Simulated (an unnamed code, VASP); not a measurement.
Two plane-wave programs on Li2Hf2O

```
Li Hf O
1.0
     4.34420    0.00000    0.00000
    -2.17210    3.76219    0.00000
     0.00000    0.00000    4.34657
Li Hf O
2 2 1
Direct
  0.33333 0.66667 0.50000
  0.66667 0.33333 0.50000
  0.33333 0.66667 0.00000
  0.66667 0.33333 0.00000
  0.00000 0.00000 0.50000
```

Alike in both runs: task relaxation of cell and atoms; functional PBE; k mesh 6 × 6 × 4; occupations gaussian, width 0.1 eV; no spin polarisation.

|  | VASP | unnamed code |
| --- | --- | --- |
| version | VASP 6.6.1 | unnamed code |
| potentials or method | VASP PAW PBE potentials, release 64 (Li_sv, Hf_pv, O), cutoff 600 eV | scalar-relativistic, plane waves, PAW |
| valence electrons in the cell | 32 | 64 |

```tsv
	VASP	unnamed code	unnamed code less VASP
gap on the k mesh at the Fermi level, each at its own relaxed structure (eV)	none	none	-
relaxed volume (Å³/atom)	20.47	21.87	+1.400
relaxed cell length with the largest relative difference (Å)	5.835	6.220	+0.3852
```

A gap of «none» marks a metal or a gap that the smearing closes. One of these differences is far larger than is usual between the two programs; its cause wasn't traced. VASP's potentials hold 32 valence electrons a cell and the unnamed code's 64, so a difference there can come from the potentials and not from the codes.

The k mesh is coarse, so the values compare programs but aren't converged. Spin-orbit coupling is off throughout. Noted on VASP's run: the cutoff is short for stress, so the pressure is rough; the volume moved by over 15 %.

Run times:

|  | VASP | unnamed code |
| --- | --- | --- |
| wall time | not given | 155 s |
| run on | 1 core | 1 thread |
| processor | Intel Xeon Platinum 8559C (Emerald Rapids) | Intel Xeon at 2.5 GHz (Skylake/Cascade Lake) |
| launch command | `mpirun -np 1 vasp_std > vasp.out` | `dft run input.yaml --threads 1 --pin off --max-ram 2560MiB --backend cpu --events-out ev --progress --plain --runs-dir out` |

Each run was timed once on a shared host, so it is rough. The unnamed code's time covers its whole relaxation, of 14 steps. The unnamed code was a development build. These times show the scale of the cost.
